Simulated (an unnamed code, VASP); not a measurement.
**MgCd3O4: VASP beside the unnamed code**

```
CELL_PARAMETERS angstrom
3.30874 0.00000 0.00000
0.00000 3.30874 0.00000
0.00000 0.00000 9.32852
ATOMIC_POSITIONS crystal
Mg 0.00000 0.00000 0.50000
Cd 0.00000 0.00000 0.00000
Cd 0.50000 0.50000 0.25664
Cd 0.50000 0.50000 0.74336
O 0.00000 0.00000 0.26797
O 0.50000 0.50000 0.50000
O 0.00000 0.00000 0.73203
O 0.50000 0.50000 0.00000
```

Alike in both runs: functional PBE; k mesh 6 × 6 × 2; occupations gaussian, width 0.1 eV; no spin polarisation.

The unnamed code relaxed the structure, and its values are those at the end. VASP's run is a single point on that final structure, the one shown.

```csv
,VASP,unnamed code
version,VASP 6.6.1,unnamed code
potentials or method,"VASP PAW PBE potentials, release 64 (Mg_sv, Cd_sv_GW, O)","scalar-relativistic, plane waves, PAW"
plane-wave cutoff (eV),840,420
valence electrons in the cell,94,94
```

|  | VASP | unnamed code | unnamed code less VASP |
| --- | --- | --- | --- |
| gap on the k mesh at the Fermi level (eV) | none | none | - |
| pressure (GPa) | -0.2 | 0.0 | +0.21 |
| rms of the force components (eV/Å) | 0.003 | 0.000 | -0.0030 |

A gap of «none» marks a metal or a gap that the smearing closes.

Cost of the runs:

|  | VASP | unnamed code |
| --- | --- | --- |
| wall time | not given | 116 s |
| run on | 1 core | 1 thread |
| processor | Intel Xeon Platinum 8488C (Sapphire Rapids) | Intel Xeon at 2.5 GHz (Skylake/Cascade Lake) |
| launch command | `mpirun -np 1 vasp_std > vasp.out` | `dft run input.yaml --threads 1 --pin off --max-ram 2560MiB --backend cpu --events-out ev --progress --plain --runs-dir out` |

Each run was timed once on a shared host, so it is rough. The unnamed code's time covers its whole relaxation, of 9 steps. The unnamed code was a development build. These times show the scale of the cost.
